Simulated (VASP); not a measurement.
A run of VASP 6.6.1:

File INCAR:

```
SYSTEM = Ga
PREC = Accurate
ENCUT = 520
EDIFF = 1E-6
ISMEAR = -1
SIGMA = 0.1
LREAL = .False.
LASPH = .True.
NELM = 60
ALGO = Normal
ISIF = 2
LWAVE = .False.
LCHARG = .False.
GGA = PS
NBANDS = 20
```

KPOINTS

```
Automatic mesh
0
Gamma
  12 12 10
  0 0 0
```

POSCAR

```
Ga
1.0
    1.3542312359     -4.1288125472      0.0245647291
    1.3542312359      4.1288125472      0.0245647291
   -0.0558584609      0.0000000000      3.2033731102
Ga
2
Direct
    0.8677152830      0.1322847170      0.2500000000
    0.1322847170      0.8677152830      0.7500000000
```

Potentials or basis: VASP PAW PBE potentials, release 64 (Ga_d).

The run is started by

```sh
$ cat potpaw_PBE.64/Ga_d/POTCAR > POTCAR
$ mpirun -np 1 vasp_std > vasp.out
```

Hardware: 1 thread of Oxide Virtual Turin-like Processor, with other jobs on the host.

Problem. How long does it take, and how much memory?

Solution. Run time: 4.2 min on 1 thread of Oxide Virtual Turin-like Processor, with other jobs on the host, peak memory 0.3 GiB. Counts: scf iterations 10, k points 398.
